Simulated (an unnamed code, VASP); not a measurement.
Two plane-wave programs on BaC5

```xyz
6
Lattice="5.1334 0.0000 0.0000 -2.5667 4.4457 0.0000 0.0000 0.0000 2.7644" Properties=species:S:1:pos:R:3 pbc="T T T"
Ba    0.0000    0.0000    0.0000
C     2.5667    0.0000    0.0000
C    -1.2834    2.2228    0.0000
C     1.2834    2.2228    0.0000
C     0.0000    2.9638    1.3822
C     2.5667    1.4819    1.3822
```

Alike in both runs: functional PBE; k mesh 6 × 6 × 4; occupations gaussian, width 0.1 eV; no spin polarisation.

The unnamed code relaxed the structure, and its values are those at the end. VASP's run is a single point on that final structure, the one shown.

|  | VASP | unnamed code |
| --- | --- | --- |
| version | VASP 6.6.1 | unnamed code |
| potentials or method | VASP PAW PBE potentials, release 64 (Ba_sv, C_h) | scalar-relativistic, plane waves, PAW |
| plane-wave cutoff (eV) | 1300 | 420 |
| valence electrons in the cell | 30 | 30 |

|  | VASP | unnamed code | unnamed code less VASP |
| --- | --- | --- | --- |
| gap on the k mesh at the Fermi level (eV) | none | none | - |
| pressure (GPa) | 4.0 | 0.1 | -3.87 |

A gap of «none» marks a metal or a gap that the smearing closes. The functional is the same, so the differences come from potentials, cutoffs and numerics.

The k mesh is coarse, so the values compare programs but aren't converged. Spin-orbit coupling is off throughout.

How long it took:

|  | unnamed code | VASP |
| --- | --- | --- |
| wall time | 41 s | not given |
| run on | 1 thread | 1 core |
| processor | Arm Neoverse V1 | AMD EPYC 7R43 (Zen 3) |
| launch command | `dft run input.yaml --threads 1 --pin off --max-ram 2048MiB --backend cpu --events-out ev --progress --plain --runs-dir out` | `mpirun -np 1 vasp_std > vasp.out` |

Each run was timed once on a shared host, so it is rough. The unnamed code's time covers its whole relaxation, of 17 steps. The unnamed code was a development build.
